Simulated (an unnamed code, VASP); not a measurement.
# Two plane-wave programs on Nb

```
CELL_PARAMETERS angstrom
0.00000 2.11500 2.00925
2.11500 0.00000 2.00925
2.11500 2.11500 0.00000
ATOMIC_POSITIONS crystal
Nb 0.00000 0.00000 0.00000
```

Change from the starting cell: strain +0.000 along x and y, -0.050 along z, atoms carried along.

Alike in both runs: task single point; functional PBEsol; k mesh 20 × 20 × 20; occupations gaussian, width 0.15 eV; no spin polarisation.

|  | VASP | unnamed code |
| --- | --- | --- |
| version | VASP 6.6.1 | unnamed code |
| potentials or method | VASP PAW PBE potentials, release 64 (Nb_sv) | scalar-relativistic, plane waves, PAW |
| plane-wave cutoff (eV) | 500 | 420 |
| valence electrons in the cell | 13 | 13 |

|  | VASP | unnamed code | unnamed code less VASP |
| --- | --- | --- | --- |
| gap on the k mesh at the Fermi level (eV) | none | none | - |
| pressure (GPa) | 0.7 | 1.0 | +0.35 |
| traceless stress, the component that is largest in VASP (GPa) | -9.55 | -9.60 | -0.054 |

VASP's potentials were made for PBE, not for PBEsol. A gap of «none» marks a metal or a gap that the smearing closes.

Time and hardware:

- unnamed code: 5 s of wall time on 1 thread of an Arm Neoverse V2, started by `dft run input.yaml --threads 1 --pin off --max-ram 2560MiB --backend cpu --events-out ev --progress --plain --runs-dir out`.

Each run was timed once on a shared host, so it is rough. A run may also have computed things that aren't shown. The unnamed code was a development build.
